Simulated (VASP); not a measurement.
# TiTeSe: single point with r2SCAN

The system is TiTeSe, a slab with vacuum.

```
Ti Se Te
1.0
     3.68316    0.00000    0.00000
    -1.84158    3.18971    0.00000
     0.00000    0.00000   30.76255
Ti Se Te
1 1 1
Direct
  0.00000 0.00000 0.29729
  0.33333 0.66667 0.34212
  0.66667 0.33333 0.23827
```

```
Program                : VASP 6.6.1
Task                   : single point
Functional             : r2SCAN
Potentials or basis    : VASP PAW PBE potentials, release 64 (Ti_sv, Se, Te)
Cutoff                 : 440 eV
k mesh                 : 6 × 6 × 1
Occupations            : fermi-dirac, width 0.02 eV
Spin                   : no spin polarisation
Dipole correction      : yes
Further INCAR settings : ALGO = Normal; EDIFF = 1e-06; NBANDS = 19
```

The largest force is 0.084 eV/Å. The band gap on the k mesh is zero (bands 12 and 13 overlap by 0.26 eV).

Forces on the atoms (eV/Å):
```
Ti   0.000  0.000 -0.034
Se   0.000  0.000  0.084
Te   0.000  0.000 -0.051
```

Levels at points of the mesh, in eV from the Fermi level:
| k point | band 10 | band 11 | band 12 | band 13 | band 14 | band 15 |
| --- | --- | --- | --- | --- | --- | --- |
| (0.00, 0.00, 0.00) | -1.83 | 0.25 | 0.25 | 0.65 | 0.65 | 0.90 |
| (0.50, 0.00, 0.00) | -2.86 | -2.21 | -1.17 | -0.01 | 1.09 | 1.43 |

Wall time 7.5 min on 1 thread of Intel Xeon 8481C, on a shared host, peak memory 0.46 GiB.

Caveat: the PAW data sets were made with another functional, which shifts forces and pressure a little; spin-orbit coupling is left out, which moves the levels of the heavy elements.
